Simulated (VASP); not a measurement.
# SiC (F-43m) in VASP: further runs

The runs below take SiC through relaxation of cell and atoms, single point, with PBEsol, b88 exchange, pbe correlation.

All numbers are computed with VASP 6.6.1; they aren't measurements. Logs are shortened: lines on timing, memory, paths and dates and some standing lists are left out, and cuts for length are marked.

**Measured values to compare with.**

“Insight into the structural, elastic and electronic properties of a new orthorhombic 6O-SiC polytype”, 2020, pmc:7200658 quotes, for a bulk crystal of SiC: band gap 2.4 eV (indirect).

The runs below are set against these values where they give the same quantity.

## 1. The cell of the first run

Symmetry: F-43m, No. 216, cubic system. Conventional cell: a = 4.358 Å, b = 4.358 Å, c = 4.358 Å, α = 90.00°, β = 90.00°, γ = 90.00°. Si (site symmetry -43m) has 4 C at 1.89 Å within 2.5 Å. Within 2.5 Å of C (site symmetry -43m) lie 4 Si at 1.89 Å.

## 2. Relaxation of cell and atoms, PBEsol, target pressure 20 GPa, at which the enthalpy is minimised

Contents of INCAR:

```
ALGO = Normal
EDIFF = 1E-7
EDIFFG = -0.01
ENCUT = 600
GGA = PS
GGA_COMPAT = F
IBRION = 2
ISIF = 3
ISMEAR = -1
LASPH = T
LCHARG = F
LREAL = F
LWAVE = F
NELM = 120
NELMIN = 4
NSW = 60
PREC = Accurate
PSTRESS = 200.0
SIGMA = 0.05
```

Contents of KPOINTS:

```
k-points
0
Gamma
  10 10 10
```

Contents of POSCAR:

```
SiC
1.0
    0.0000000000      2.1790000000      2.1790000000
    2.1790000000      0.0000000000      2.1790000000
    2.1790000000      2.1790000000      0.0000000000
Si C
1 1
Direct
    0.0000000000      0.0000000000      0.0000000000
    0.7500000000      0.7500000000      0.7500000000
```

Potentials or basis: VASP PAW PBE potentials, release 64 (Si, C).

Launch:

```console
$ cat potpaw_PBE.64/Si/POTCAR potpaw_PBE.64/C/POTCAR > POTCAR
$ mpirun -np 1 vasp_std > vasp.out
```

OUTCAR:

```text
EDIFF = 1E-7
   EDIFFG = -0.01
   ENCUT = 600
   GGA = PS
   IBRION = 2
   ISIF = 3
   ISMEAR = -1
   LASPH = T
   LREAL = F
   NELM = 120
   NELMIN = 4
   NSW = 60
   PREC = Accurate
   PSTRESS = 200.0

 ion  position               nearest neighbor table
   1  0.000  0.000  0.000-   2 1.89   2 1.89   2 1.89   2 1.89
   2  0.750  0.750  0.750-   1 1.89   1 1.89   1 1.89   1 1.89

  LATTYP: Found a face centered cubic cell.
 ALAT       =     4.3580000000

  Lattice vectors:

 A1 = (   0.0000000000,   2.1790000000,   2.1790000000)
 A2 = (   2.1790000000,   0.0000000000,   2.1790000000)
 A3 = (   2.1790000000,   2.1790000000,   0.0000000000)

Analysis of symmetry for initial positions (statically):
=====================================================================
 Subroutine PRICEL returns:
 Original cell was already a primitive cell.

 Routine SETGRP: Setting up the symmetry group for a
 face centered cubic supercell.

 Subroutine GETGRP returns: Found 24 space group operations
 (whereof 24 operations were pure point group operations)
 out of a pool of 48 trial point group operations.

The static configuration has the point symmetry T_d .

Analysis of symmetry for dynamics (positions and initial velocities):
=====================================================================
 Subroutine PRICEL returns:
 Original cell was already a primitive cell.

 Routine SETGRP: Setting up the symmetry group for a
 face centered cubic supercell.

 Subroutine GETGRP returns: Found 24 space group operations
 (whereof 24 operations were pure point group operations)
 out of a pool of 48 trial point group operations.

The dynamic configuration has the point symmetry T_d .

 Subroutine INISYM returns: Found 24 space group operations
 (whereof 24 operations are pure point group operations),
 and found     1 'primitive' translations

----------------------------------------------------------------------------------------

                                     Primitive cell

  volume of cell :      20.6920

  direct lattice vectors                    reciprocal lattice vectors
     0.000000000  2.179000000  2.179000000    -0.229463056  0.229463056  0.229463056
     2.179000000  0.000000000  2.179000000     0.229463056 -0.229463056  0.229463056
     2.179000000  2.179000000  0.000000000     0.229463056  0.229463056 -0.229463056

  length of vectors
     3.081571352  3.081571352  3.081571352     0.397441672  0.397441672  0.397441672

  position of ions in fractional coordinates (direct lattice)
     0.000000000  0.000000000  0.000000000
     0.750000000  0.750000000  0.750000000

  ion indices of the primitive-cell ions
   primitive index   ion index
                 1           1
                 2           2

----------------------------------------------------------------------------------------

 KPOINTS: k-points

Automatic generation of k-mesh.
 Grid dimensions read from file:
 generate k-points for:   10   10   10

 Generating k-lattice:

  Cartesian coordinates                     Fractional coordinates (reciprocal lattice)
    -0.022946306  0.022946306  0.022946306     0.100000000  0.000000000  0.000000000
     0.022946306 -0.022946306  0.022946306     0.000000000  0.100000000  0.000000000
     0.022946306  0.022946306 -0.022946306     0.000000000  0.000000000  0.100000000

  Length of vectors
     0.039744167  0.039744167  0.039744167

  Shift w.r.t. Gamma in fractional coordinates (k-lattice)
     0.000000000  0.000000000  0.000000000

 Subroutine IBZKPT returns following result:
 ===========================================

 Found     47 irreducible k-points:

 Following reciprocal coordinates:
            Coordinates               Weight
  0.000000  0.000000  0.000000      1.000000
  0.100000  0.000000  0.000000      8.000000
  0.200000  0.000000  0.000000      8.000000
  0.300000  0.000000  0.000000      8.000000
  0.400000  0.000000  0.000000      8.000000
  0.500000  0.000000  0.000000      4.000000
[... 16 lines left out ...]
  0.300000  0.300000  0.000000      6.000000
  0.400000  0.300000  0.000000     24.000000
 [... further k-points ...]
   k-points           NKPTS =     47   k-points in BZ     NKDIM =     47   number of bands    NBANDS=      8
   number of dos      NEDOS =    301   number of ions     NIONS =      2
   total plane-waves  NPLWV =  21952
   dimension x,y,z NGX =    28 NGY =   28 NGZ =   28
   dimension x,y,z NGXF=    56 NGYF=   56 NGZF=   56
   ions per type =               1   1
   NGX,Y,Z   is equivalent  to a cutoff of  15.11, 15.11, 15.11 a.u.
   NGXF,Y,Z  is equivalent  to a cutoff of  30.21, 30.21, 30.21 a.u.
 SYSTEM =  unknown system
   PREC   = accura    normal or accurate (medium, high low for compatibility)
   ISTART =      0    job   : 0-new  1-cont  2-samecut
   ICHARG =      2    charge: 1-file 2-atom 10-const
   ISPIN  =      1    spin polarized calculation?
   LNONCOLLINEAR =      F non collinear calculations
   LSORBIT =      F    spin-orbit coupling
   LASPH  =      T    aspherical Exc in radial PAW
   ENCUT  =  600.0 eV  44.10 Ry    6.64 a.u.   6.15  6.15  6.15*2*pi/ulx,y,z
   NELM   =    120;   NELMIN=  4; NELMDL= -5     # of ELM steps
   EDIFF  = 0.1E-06   stopping-criterion for ELM
   LREAL  =      F    real-space projection
   EDIFFG = -.1E-01   stopping-criterion for IOM
   NSW    =     60    number of steps for IOM
   IBRION =      2    ionic relax: 0-MD 1-quasi-New 2-CG
   NFREE  =      1    steps in history (QN), initial steepest desc. (CG)
   ISIF   =      3    stress and relaxation
   ISYM   =      2    0-nonsym 1-usesym 2-fastsym
   POTIM  = 0.5000    time-step for ionic-motion
   TEBEG  =    0.0;   TEEND  =   0.0 temperature during run
   PSTRESS=  200.0 pullay stress
   NELECT =       8.0000    total number of electrons
   NUPDOWN=      -1.0000    fix difference up-down
   EMIN   =  10.00;   EMAX   =-10.00  energy-range for DOS
   EFERMI =   0.00;   METHOD = LEGACY
   ISMEAR =    -1;   SIGMA  =   0.05  broadening in eV -4-tet -1-fermi 0-gaus
   EFERMI_NEDOS =   21; number of points for ismear=-14 and -15
   IALGO  =     38    algorithm
   IMIX   =      4    mixing-type and parameters
     AMIX     =   0.40;   BMIX     =  1.00
     AMIX_MAG =   1.60;   BMIX_MAG =  1.00
  volume/ion in A,a.u.               =      10.35        69.82
  Fermi-wavevector in a.u.,A,eV,Ry     =   1.192626  2.253736 19.352338  1.422357
  Thomas-Fermi vector in A             =   2.328660
   LORBIT       =      0    0 simple, 1 ext, 2 COOP (PROOUT), +10 PAW based schemes
   GGA     = PS    functional components
   LHFCALC =     F    Hartree Fock is set to
   AEXX    =    0.0000 exact exchange contribution
   IVDW    =     0    specifies the selected vdW correction
   LEPSILON=     F    determine dielectric tensor
   LRPA    =     F    only Hartree local field effects (RPA)
 conjugate gradient relaxation of ions
 non-spin polarized calculation
  energy-cutoff  :      600.00
  volume of cell :       20.69
 maximum number of plane-waves:       701
 NGX is ok and might be reduce to    28

--------------------------------------- Ionic step        1  -------------------------------------------

 number of electron       8.0000000 magnetization

 Free energy of the ion-electron system (eV)
  ---------------------------------------------------
  ext. energy  EPLUGINS =         0.00000000
  ---------------------------------------------------
  free energy    TOTEN  =       -15.91610825 eV

  energy without entropy =      -15.91610819  energy(sigma->0) =      -15.91610822

------------------------ aborting loop because EDIFF is reached ----------------------------------------

  FORCE on cell =-STRESS in cart. coord.  units (eV):
  Direction    XX          YY          ZZ          XY          YZ          ZX
  --------------------------------------------------------------------------------------
  -------------------------------------------------------------------------------------
  Total        0.0051830      0.0051830      0.0051830     -0.0000000      0.0000000     -0.0000000
  in kB        0.4013179      0.4013179      0.4013179     -0.0000000      0.0000000     -0.0000000
  external PRESSURE =    -199.5986821 kB  Pullay stress =     200.0000000 kB
[... 23 lines left out ...]
  enthalpy is  TOTEN    =       -13.3331279109 eV   P V=        2.5829803344

--------------------------------------- Ionic step        2  -------------------------------------------

 number of electron       8.0000000 magnetization

 E-fermi :  10.9108     XC(G=0): -12.3547

 val. band max:       10.3656055784   @ k =   0.0000   0.0000   0.0000
 cond. band min:      11.4024671871   @ k =   0.5000   0.5000   0.0000
 fundamental gap:      1.0368616087
 Fermi energy:        10.9108264014

 k-point     1 :       0.0000    0.0000    0.0000
  band No.  band energies     occupation
      1      -6.6512      2.00000
      2      10.3656      1.99996
      3      10.3656      1.99996
      4      10.3656      1.99996
      5      18.8417      0.00000
      6      19.0775      0.00000
      7      19.0775      0.00000
      8      19.0775      0.00000
[... 326 lines left out ...]
  enthalpy is  TOTEN    =       -13.4353761993 eV   P V=        2.3955057364

--------------------------------------- Ionic step        4  -------------------------------------------

 number of electron       8.0000000 magnetization

 Free energy of the ion-electron system (eV)
  ---------------------------------------------------
  ext. energy  EPLUGINS =         0.00000000
  ---------------------------------------------------
  free energy    TOTEN  =       -15.82583061 eV

  energy without entropy =      -15.82583050  energy(sigma->0) =      -15.82583056

 E-fermi :   9.5512     XC(G=0): -11.8418

 val. band max:        8.9493475527   @ k =   0.0000   0.0000   0.0000
 cond. band min:      10.1095474991   @ k =   0.5000   0.5000   0.0000
 fundamental gap:      1.1601999464
 Fermi energy:         9.5512032982

 k-point     1 :       0.0000    0.0000    0.0000
  band No.  band energies     occupation
      1      -7.0973      2.00000
      2       8.9493      1.99999
      3       8.9493      1.99999
      4       8.9493      1.99999
      5      16.0446      0.00000
      6      16.7483      0.00000
      7      16.7483      0.00000
      8      16.7483      0.00000
[... 282 lines left out ...]
  FREE ENERGIE OF THE ION-ELECTRON SYSTEM (eV)
  ---------------------------------------------------
  free  energy   TOTEN  =       -15.8258306115 eV

  energy  without entropy=      -15.8258305003  energy(sigma->0) =      -15.82583056

  enthalpy is  TOTEN    =       -13.4354780137 eV   P V=        2.3903525978

 reached required accuracy - stopping structural energy minimisation
```

It took 32 s on 1 thread of AMD EPYC 7R43 (Zen 3), shared host; peak memory 0.13 GiB.

What came out:

* Free energy: -15.8258 eV
* Relaxed volume: 9.57 Å³/atom
* Relaxed cell: a = 3.003 Å, b = 3.003 Å, c = 3.003 Å, α = 60.00°, β = 60.00°, γ = 60.00°
* Space group after relaxing (to 0.1 Å): F-43m (No. 216)
* Energy change on relaxing (the run minimises the enthalpy): +45.1 meV/atom
* Ionic steps: 4
* Pressure after relaxing: 19.9 GPa
* Band gap on the k mesh: 1.16 eV (least direct gap 4.52 eV)

The path:
```
step  energy change (eV)  largest force (eV/Å)  pressure (GPa)  volume (Å³)
   1              0.0000                0.0000            0.04        20.69
   2              0.5967                0.0000           61.51        17.07
   3              0.0852                0.0000           19.30        19.19
   4              0.0903                0.0000           19.93        19.15
```

Final structure:
```yaml
crystal:
  lattice:
    - [0.00000, 2.12343, 2.12343]
    - [2.12343, 0.00000, 2.12343]
    - [2.12343, 2.12343, 0.00000]
  atoms:
    - { symbol: Si, position: [0.00000, 0.00000, 0.00000] }
    - { symbol: C, position: [0.75000, 0.75000, 0.75000] }
```

Levels at points of the mesh, in eV from the valence-band top:
```
           k point  band 2  band 3  band 4  band 5  band 6  band 7
(0.00, 0.00, 0.00)    0.00    0.00    0.00    7.10    7.80    7.80
(0.50, 0.00, 0.00)   -9.04   -1.07   -1.07    6.09    7.46    7.46
(0.50, 0.50, 0.00)   -8.09   -3.36   -3.36    1.16    4.48   14.87
```

Caveat: the cell is relaxed towards a set pressure, so the run minimises the enthalpy, not the energy; the PAW data sets were made with another functional, which shifts forces and pressure a little.

(Part 1 of 3 ends here.)
